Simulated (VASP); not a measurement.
Set up this calculation in VASP 6.6.1, as the native input.

- Task: single point
- Functional: PBE
- Potentials or basis: VASP PAW PBE potentials, release 64 (B, N, Nb_sv)
- Cutoff: 520 eV
- k mesh: 1 × 1 × 1, shifted
- Occupations: gaussian, width 0.01 eV
- Spin: no spin polarisation
- Dipole correction: no
- Further INCAR settings: LREAL = Auto; ALGO = Normal; EDIFF = 1e-06; NBANDS = 101

The structure of NbB17N18 (a cell with a defect) lies in POSCAR:

```
NbB17N18
1.0
    7.4650312809      0.0000000000      0.0000000000
   -3.7325156404      6.4649067293      0.0000000000
    0.0000000000      0.0000000000      6.4954828800
B N Nb
17 18 1
Direct
    0.1204474394      0.2316601063      0.2561989700
    0.2138516261      0.0985247788      0.7479526035
    0.1213594191      0.5667335022      0.2457902342
    0.2070528050      0.4315717347      0.7248854097
    0.1219900238      0.9008089121      0.2435855699
    0.2119812719      0.7661344550      0.7168267505
    0.4550217474      0.2344904192      0.2404696048
    0.5443366165      0.0974993926      0.7415127901
    0.4540857426      0.5689917846      0.2836282317
    0.4551975214      0.9010257117      0.2450708881
    0.5433799281      0.7686730680      0.7183459595
    0.7877290556      0.2321978381      0.2514539687
    0.8788305441      0.0983951913      0.7367174098
    0.7902543298      0.5684947229      0.2624747279
    0.8815427761      0.4312598278      0.7303352331
    0.7894407343      0.9015508796      0.2567181140
    0.8816833896      0.7670844782      0.7309718532
    0.1010198947      0.2093755998      0.7432136564
    0.2301898757      0.1213832119      0.2497191805
    0.1007154438      0.5435586794      0.7119741698
    0.2328376521      0.4555865863      0.2581736483
    0.1024846283      0.8774863500      0.7277386969
    0.2317636204      0.7882410850      0.2364352840
    0.4306096867      0.1967200755      0.7809628995
    0.5663256684      0.1209961908      0.2450832955
    0.4248261167      0.5496980250      0.7321735048
    0.5662916855      0.4562678777      0.2883432051
    0.4342860652      0.8786835622      0.7092361746
    0.5660456200      0.7892293927      0.2572040028
    0.7685429686      0.2094442924      0.7378157977
    0.8989377550      0.1229075015      0.2536714177
    0.7811542855      0.5474838878      0.7462643654
    0.8987939547      0.4548513008      0.2488127702
    0.7670524403      0.8755513780      0.7334977854
    0.8992649059      0.7905774107      0.2522913280
    0.5524067197      0.4611845772      0.9378049985
```

One way to write it, as run:

INCAR

```
SYSTEM = NbB17N18
PREC     = Accurate       ! precision mode
ENCUT    = 520            ! plane-wave cutoff, eV
EDIFF    = 1E-6           ! SCF threshold, eV
ISMEAR   = 0              ! smearing method
SIGMA    = 0.01           ! smearing width, eV
LREAL    = Auto         
LASPH    = .TRUE.         ! aspherical terms in the spheres
NELM     = 120            ! most SCF steps
ALGO     = Normal         ! electronic algorithm
ISIF     = 2              ! what is computed and relaxed
LWAVE    = .FALSE.        ! write WAVECAR
LCHARG   = .TRUE.         ! write CHGCAR
GGA      = PE             ! functional
LELF     = .TRUE.         ! ELF
LVHAR    = .TRUE.       
NBANDS   = 101            ! bands
GGA_COMPAT= .FALSE.
```

KPOINTS

```
Automatic mesh
0
Gamma
  1 1 1
  0.25 0.25 0.25
```

Potentials or basis: VASP PAW PBE potentials, release 64 (B, N, Nb_sv).

Run with:

```sh
$ cat potpaw_PBE.64/B/POTCAR potpaw_PBE.64/N/POTCAR potpaw_PBE.64/Nb_sv/POTCAR > POTCAR
$ mpirun -np 1 vasp_std > vasp.out
```

Results of the run:

- Pressure: 13.6 GPa
- Largest force: 0.513 eV/Å
- Band gap on the k mesh: 0.20 eV

Run time: 6.6 min on 1 thread of Intel(R) Xeon(R) Processor (Emerald Rapids), on a shared host, peak memory 0.44 GiB.
